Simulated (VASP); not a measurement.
# Li2Rh (P-3m1) in VASP: notebook

Runs on Li2Rh. Level: PBE. Tasks: relaxation of shape and atoms at fixed volume.

All numbers are computed with VASP 6.6.1; they aren't measurements. Logs are shortened: lines on timing, memory, paths and dates and some standing lists are left out, and cuts for length are marked.

## Step 1: The cell of the first run

Symmetry: P-3m1, No. 164, trigonal system. The conventional cell has a = 2.750 Å, b = 2.750 Å, c = 6.950 Å, α = 90.00°, β = 90.00°, γ = 120.00°. Within 3.5 Å of Li (site symmetry 3m) lie 3 Rh at 2.63 Å and 9 Li at 2.75 to 3.19 Å. Rh (site symmetry -3m) has 6 Li at 2.63 Å and 6 Rh at 2.75 Å within 3.5 Å.

## Step 2: Relaxation of shape and atoms at fixed volume, PBE (15.17 Å³/atom)

Input file INCAR:

```
SYSTEM = Li2Rh
PREC = Accurate ; ENCUT = 600
EDIFF = 1E-7 ; ISMEAR = 0
SIGMA = 0.1 ; LREAL = .False.
LASPH = .True. ; NELM = 80
ALGO = Fast ; ISIF = 4
LWAVE = .False. ; LCHARG = .False.
GGA = PE ; IBRION = 2
NSW = 50 ; EDIFFG = -0.01
```

Input file KPOINTS:

```
Automatic mesh
0
Gamma
  18 18 8
  0 0 0
```

Input file POSCAR:

```
Li2Rh
1.0
    2.7495053878      0.0000000292      0.0000000000
   -1.3747527191      2.3811414991      0.0000000000
    0.0000000000      0.0000000000      6.9496826314
Li Rh
2 1
Direct
    0.3333333333      0.6666666667      0.3008300000
    0.6666666667      0.3333333333      0.6991700000
    0.0000000000      0.0000000000      0.0000000000
```

Potentials or basis: VASP PAW PBE potentials, release 64 (Li_sv, Rh_pv).

On the command line:

```sh
$ cat potpaw_PBE.64/Li_sv/POTCAR potpaw_PBE.64/Rh_pv/POTCAR > POTCAR
$ mpirun -np 1 vasp_std > vasp.out
```

OUTCAR:

```text
SYSTEM = Li2Rh
   PREC = Accurate
   ENCUT = 600
   EDIFF = 1E-7
   ISMEAR = 0
   LREAL = .False.
   LASPH = .True.
   NELM = 80
   ISIF = 4
   GGA = PE
   IBRION = 2
   NSW = 50
   EDIFFG = -0.01

 ion  position               nearest neighbor table
   1  0.333  0.667  0.301-   3 2.63   3 2.63   3 2.63
   2  0.667  0.333  0.699-   3 2.63   3 2.63   3 2.63
   3  0.000  0.000  0.000-   1 2.63   2 2.63   1 2.63   2 2.63   2 2.63   1 2.63

  LATTYP: Found a hexagonal cell.
 ALAT       =     2.7495053878
 C/A-ratio  =     2.5276119342

  Lattice vectors:

 A1 = (   2.7495053878,   0.0000000292,   0.0000000000)
 A2 = (  -1.3747527191,   2.3811414991,   0.0000000000)
 A3 = (   0.0000000000,   0.0000000000,   6.9496826314)

Analysis of symmetry for initial positions (statically):
=====================================================================
 Subroutine PRICEL returns:
 Original cell was already a primitive cell.

 Routine SETGRP: Setting up the symmetry group for a
 hexagonal supercell.

 Subroutine GETGRP returns: Found 12 space group operations
 (whereof 12 operations were pure point group operations)
 out of a pool of 24 trial point group operations.

The static configuration has the point symmetry D_3d.

Analysis of symmetry for dynamics (positions and initial velocities):
=====================================================================
 Subroutine PRICEL returns:
 Original cell was already a primitive cell.

 Routine SETGRP: Setting up the symmetry group for a
 hexagonal supercell.

 Subroutine GETGRP returns: Found 12 space group operations
 (whereof 12 operations were pure point group operations)
 out of a pool of 24 trial point group operations.

The dynamic configuration has the point symmetry D_3d.

 Subroutine INISYM returns: Found 12 space group operations
 (whereof 12 operations are pure point group operations),
 and found     1 'primitive' translations

----------------------------------------------------------------------------------------

                                     Primitive cell

  volume of cell :      45.4993

  direct lattice vectors                    reciprocal lattice vectors
     2.749505388  0.000000029  0.000000000     0.363701776  0.209983324  0.000000000
    -1.374752719  2.381141499  0.000000000    -0.000000004  0.419966640  0.000000000
     0.000000000  0.000000000  6.949682631     0.000000000  0.000000000  0.143891463

  length of vectors
     2.749505388  2.749505388  6.949682631     0.419966640  0.419966640  0.143891463

  position of ions in fractional coordinates (direct lattice)
     0.333333333  0.666666667  0.300830000
     0.666666667  0.333333333  0.699170000
     0.000000000  0.000000000  0.000000000

  ion indices of the primitive-cell ions
   primitive index   ion index
                 1           1
                 2           2
                 3           3

----------------------------------------------------------------------------------------

 KPOINTS: Automatic mesh

Automatic generation of k-mesh.
 Grid dimensions read from file:
 generate k-points for:   18   18    8

 Generating k-lattice:

  Cartesian coordinates                     Fractional coordinates (reciprocal lattice)
     0.020205654  0.011665740  0.000000000     0.055555556  0.000000000  0.000000000
    -0.000000000  0.023331480  0.000000000    -0.000000000  0.055555556  0.000000000
     0.000000000  0.000000000  0.017986433     0.000000000  0.000000000  0.125000000

  Length of vectors
     0.023331480  0.023331480  0.017986433

  Shift w.r.t. Gamma in fractional coordinates (k-lattice)
     0.000000000  0.000000000  0.000000000

 Subroutine IBZKPT returns following result:
 ===========================================

 Found    266 irreducible k-points:

 Following reciprocal coordinates:
            Coordinates               Weight
  0.000000  0.000000  0.000000      1.000000
  0.055556 -0.000000  0.000000      6.000000
  0.111111 -0.000000  0.000000      6.000000
  0.166667  0.000000  0.000000      6.000000
  0.222222 -0.000000  0.000000      6.000000
  0.277778  0.000000  0.000000      6.000000
[... 16 lines left out ...]
  0.333333  0.111111  0.000000     12.000000
  0.388889  0.111111  0.000000     12.000000
 [... further k-points ...]
   k-points           NKPTS =    266   k-points in BZ     NKDIM =    266   number of bands    NBANDS=     14
   number of dos      NEDOS =    301   number of ions     NIONS =      3
   total plane-waves  NPLWV =  32256
   dimension x,y,z NGX =    24 NGY =   24 NGZ =   56
   dimension x,y,z NGXF=    48 NGYF=   48 NGZF=  112
   ions per type =               2   1
   NGX,Y,Z   is equivalent  to a cutoff of  14.51, 14.51, 13.40 a.u.
   NGXF,Y,Z  is equivalent  to a cutoff of  29.02, 29.02, 26.79 a.u.
 SYSTEM =  Li2Rh
   PREC   = accura    normal or accurate (medium, high low for compatibility)
   ISTART =      0    job   : 0-new  1-cont  2-samecut
   ICHARG =      2    charge: 1-file 2-atom 10-const
   ISPIN  =      1    spin polarized calculation?
   LNONCOLLINEAR =      F non collinear calculations
   LSORBIT =      F    spin-orbit coupling
   LASPH  =      T    aspherical Exc in radial PAW
   ENCUT  =  600.0 eV  44.10 Ry    6.64 a.u.   5.49  5.49 13.88*2*pi/ulx,y,z
   NELM   =     80;   NELMIN=  2; NELMDL= -5     # of ELM steps
   EDIFF  = 0.1E-06   stopping-criterion for ELM
   LREAL  =      F    real-space projection
   EDIFFG = -.1E-01   stopping-criterion for IOM
   NSW    =     50    number of steps for IOM
   IBRION =      2    ionic relax: 0-MD 1-quasi-New 2-CG
   NFREE  =      1    steps in history (QN), initial steepest desc. (CG)
   ISIF   =      4    stress and relaxation
   ISYM   =      2    0-nonsym 1-usesym 2-fastsym
   POTIM  = 0.5000    time-step for ionic-motion
   TEBEG  =    0.0;   TEEND  =   0.0 temperature during run
   PSTRESS=    0.0 pullay stress
   NELECT =      21.0000    total number of electrons
   NUPDOWN=      -1.0000    fix difference up-down
   EMIN   =  10.00;   EMAX   =-10.00  energy-range for DOS
   EFERMI =   0.00;   METHOD = LEGACY
   ISMEAR =     0;   SIGMA  =   0.10  broadening in eV -4-tet -1-fermi 0-gaus
   EFERMI_NEDOS =   21; number of points for ismear=-14 and -15
   IALGO  =     68    algorithm
   IMIX   =      4    mixing-type and parameters
     AMIX     =   0.40;   BMIX     =  1.00
     AMIX_MAG =   1.60;   BMIX_MAG =  1.00
  volume/ion in A,a.u.               =      15.17       102.35
  Fermi-wavevector in a.u.,A,eV,Ry     =   1.265163  2.390811 21.777980  1.600636
  Thomas-Fermi vector in A             =   2.398430
   LORBIT       =      0    0 simple, 1 ext, 2 COOP (PROOUT), +10 PAW based schemes
   GGA     = PE    functional components
   LHFCALC =     F    Hartree Fock is set to
   AEXX    =    0.0000 exact exchange contribution
   IVDW    =     0    specifies the selected vdW correction
   LEPSILON=     F    determine dielectric tensor
   LRPA    =     F    only Hartree local field effects (RPA)
 conjugate gradient relaxation of ions
 non-spin polarized calculation
 RMM-DIIS sequential band-by-band and
 Gauss-broadening in eV      SIGMA  =   0.10
  energy-cutoff  :      600.00
  volume of cell :       45.50
 maximum number of plane-waves:      1600
 NGX is ok and might be reduce to    24

--------------------------------------- Ionic step        1  -------------------------------------------

 number of electron      21.0000003 magnetization

 Free energy of the ion-electron system (eV)
  ---------------------------------------------------
  ext. energy  EPLUGINS =         0.00000000
  ---------------------------------------------------
  free energy    TOTEN  =       -11.45019989 eV

  energy without entropy =      -11.43922256  energy(sigma->0) =      -11.44471123

------------------------ aborting loop because EDIFF is reached ----------------------------------------

  FORCE on cell =-STRESS in cart. coord.  units (eV):
  Direction    XX          YY          ZZ          XY          YZ          ZX
  --------------------------------------------------------------------------------------
  -------------------------------------------------------------------------------------
  Total       -0.6903270     -0.6903270     -0.5170868     -0.0000000      0.0000000      0.0000000
  in kB      -24.3086410    -24.3086410    -18.2082933     -0.0000000      0.0000000      0.0000000
  external PRESSURE =     -22.2751918 kB  Pullay stress =       0.0000000 kB
[... 133 lines left out ...]
  energy  without entropy=      -11.4416668223  energy(sigma->0) =      -11.44706189

--------------------------------------- Ionic step        5  -------------------------------------------

 number of electron      21.0000003 magnetization

 Free energy of the ion-electron system (eV)
  ---------------------------------------------------
  ext. energy  EPLUGINS =         0.00000000
  ---------------------------------------------------
  free energy    TOTEN  =       -11.45257381 eV

  energy without entropy =      -11.44186310  energy(sigma->0) =      -11.44721846

 E-fermi :   4.1049     XC(G=0):  -9.5731

 val. band max:        4.0996395004   @ k =   0.2222   0.1111   0.1250
 cond. band min:       4.1089973685   @ k =   0.3889   0.0000   0.3750
 fundamental gap:      0.0093578681
 Fermi energy:         4.1049394355

 k-point     1 :       0.0000    0.0000    0.0000
  band No.  band energies     occupation
      1     -41.7277      2.00000
      2     -41.6924      2.00000
      3     -41.4933      2.00000
      4     -41.4933      2.00000
      5     -41.3824      2.00000
      6      -1.3568      2.00000
      7       0.7310      2.00000
      8       2.2789      2.00000
      9       2.2789      2.00000
     10       2.6425      2.00000
     11       3.0651      2.00000
     12       4.2428      0.05126
     13       4.2428      0.05126
     14      10.0770      0.00000
[... 375 lines left out ...]
 k-point    24 :       0.3889    0.1111    0.0000
  band No.  band energies     occupation
      1     -41.9294      2.00000
      2     -41.6592      2.00000
      3     -41.6421      2.00000
      4     -41.6237      2.00000
      5     -41.3554      2.00000
      6       0.2118      2.00000
      7       0.9690      2.00000
      8       2.5248      2.00000
      9       3.2620      2.00000
     10       3.8422      1.99980
     11       5.7006      0.00000
     12       6.5927      0.00000
     13       7.4453      0.00000
     14       9.3420      0.00000

 [... further k-points ...]

------------------------ aborting loop because EDIFF is reached ----------------------------------------

  FORCE on cell =-STRESS in cart. coord.  units (eV):
  Direction    XX          YY          ZZ          XY          YZ          ZX
  --------------------------------------------------------------------------------------
  -------------------------------------------------------------------------------------
  Total       -0.4691885     -0.4691885     -0.4255333     -0.0000000     -0.0000000      0.0000000
  in kB      -16.5216407    -16.5216407    -14.9844001     -0.0000000     -0.0000000      0.0000000
  external PRESSURE =     -16.0092272 kB  Pullay stress =       0.0000000 kB
[... 18 lines left out ...]
  FREE ENERGIE OF THE ION-ELECTRON SYSTEM (eV)
  ---------------------------------------------------
  free  energy   TOTEN  =       -11.4525738142 eV

  energy  without entropy=      -11.4418630995  energy(sigma->0) =      -11.44721846

 reached required accuracy - stopping structural energy minimisation
```

Run time: 6 min. Hardware: 1 thread of Intel Xeon 6975P-C (Granite Rapids), shared host; peak memory 0.36 GiB.

What came out:

- Free energy: -11.4526 eV
- Energy gained by relaxing: 0.8 meV/atom
- Ionic steps: 5
- Pressure after relaxing: -1.6 GPa
- Band gap on the k mesh: zero (an odd number of electrons rules out a gap without spin polarisation)

Step by step:
```
step  energy change (eV)  largest force (eV/Å)  pressure (GPa)  volume (Å³)
   1              0.0000                0.0770           -2.23        45.50
   2             -0.0008                0.0668           -2.07        45.50
   3             -0.0019                0.0371           -1.74        45.50
   4             -0.0023                0.0209           -1.68        45.50
   5             -0.0024                0.0014           -1.60        45.50
```

Final structure:
```
Li Rh
1.0
     2.74344    0.00000    0.00000
    -1.37172    2.37589    0.00000
     0.00000    0.00000    6.98044
Li Rh
2 1
Cartesian
  0.0000 1.5839 2.0747
  1.3717 0.7920 4.9058
  0.0000 0.0000 6.9804
```

Caveat: the cutoff is under 1.25 times the usual one of these potentials, so pressure, stress and relaxed cells hold a basis-set (Pulay) error.

## Step 3: Relaxation of shape and atoms at fixed volume, PBE (15.61 Å³/atom)

This run uses another cell than the first one, of 15.61 Å³/atom.

Input file INCAR:

```
SYSTEM = Li2Rh
PREC = Accurate
ENCUT = 600
EDIFF = 1E-7
ISMEAR = 0
SIGMA = 0.1
LREAL = .False.
LASPH = .True.
NELM = 60
ALGO = Fast
ISIF = 4
LWAVE = .False.
LCHARG = .False.
GGA = PE
IBRION = 2
NSW = 50
EDIFFG = -0.01
```

KPOINTS is that of step 2.

Input file POSCAR:

```
Li2Rh
1.0
    2.7679031999      0.0000000293      0.0000000000
   -1.3839516254      2.3970744716      0.0000000000
    0.0000000000      0.0000000000      7.0573388068
Li Rh
2 1
Direct
    0.3333333333      0.6666666667      0.2972666920
    0.6666666667      0.3333333333      0.7027333080
    0.0000000000      0.0000000000      0.0000000000
```

Potentials or basis: VASP PAW PBE potentials, release 64 (Li_sv, Rh_pv).

On the command line:

```sh
$ cat potpaw_PBE.64/Li_sv/POTCAR potpaw_PBE.64/Rh_pv/POTCAR > POTCAR
$ mpirun -np 1 vasp_std > vasp.out
```

Wall time 9.2 min (1 thread of Intel Xeon 6975P-C (Granite Rapids), shared host); peak memory 0.35 GiB.

Results (log left out):

- Free energy: -11.4365 eV
- Energy gained by relaxing: 0.9 meV/atom
- Ionic steps: 6
- Pressure after relaxing: -2.7 GPa
- Band gap on the k mesh: zero (an odd number of electrons rules out a gap without spin polarisation)

Step by step:
| step | energy change (eV) | largest force (eV/Å) | pressure (GPa) | volume (Å³) |
| --- | --- | --- | --- | --- |
| 1 | 0.0000 | 0.0798 | -3.29 | 46.82 |
| 2 | -0.0008 | 0.0703 | -3.24 | 46.82 |
| 3 | -0.0021 | 0.0422 | -2.95 | 46.82 |
| 4 | -0.0022 | 0.0299 | -2.81 | 46.82 |
| 5 | -0.0026 | 0.0105 | -2.74 | 46.82 |
| 6 | -0.0027 | 0.0005 | -2.71 | 46.82 |

Final structure:
```cif
data_structure
_symmetry_space_group_name_H-M 'P 1'
_symmetry_Int_Tables_number 1
_cell_length_a 2.7608
_cell_length_b 2.7608
_cell_length_c 7.0939
_cell_angle_alpha 90.000
_cell_angle_beta 90.000
_cell_angle_gamma 120.000
_cell_volume 46.82
loop_
_atom_site_label
_atom_site_type_symbol
_atom_site_fract_x
_atom_site_fract_y
_atom_site_fract_z
_atom_site_occupancy
Li1 Li 0.33333 0.66667 0.29323 1
Li2 Li 0.66667 0.33333 0.70677 1
Rh1 Rh 0.00000 0.00000 0.00000 1
```

Levels at points of the mesh, in eV from the Fermi level:
```
           k point  band 7  band 8  band 9  band 10  band 11  band 12  band 13  band 14
(0.00, 0.00, 0.00)   -3.30   -1.78   -1.78    -1.44    -1.06     0.13     0.13     5.59
(0.50, 0.00, 0.00)   -3.21   -1.53   -0.50     0.95     1.22     2.41     2.78     4.86
(0.00, 0.00, 0.50)   -2.92   -2.80   -1.78    -1.78     0.13     0.13     0.48     4.14
(0.50, 0.00, 0.50)   -3.20   -1.43   -0.50     0.59     1.22     2.40     2.89     5.36
```

Caveat: the cutoff is under 1.25 times the usual one of these potentials, so pressure, stress and relaxed cells hold a basis-set (Pulay) error.
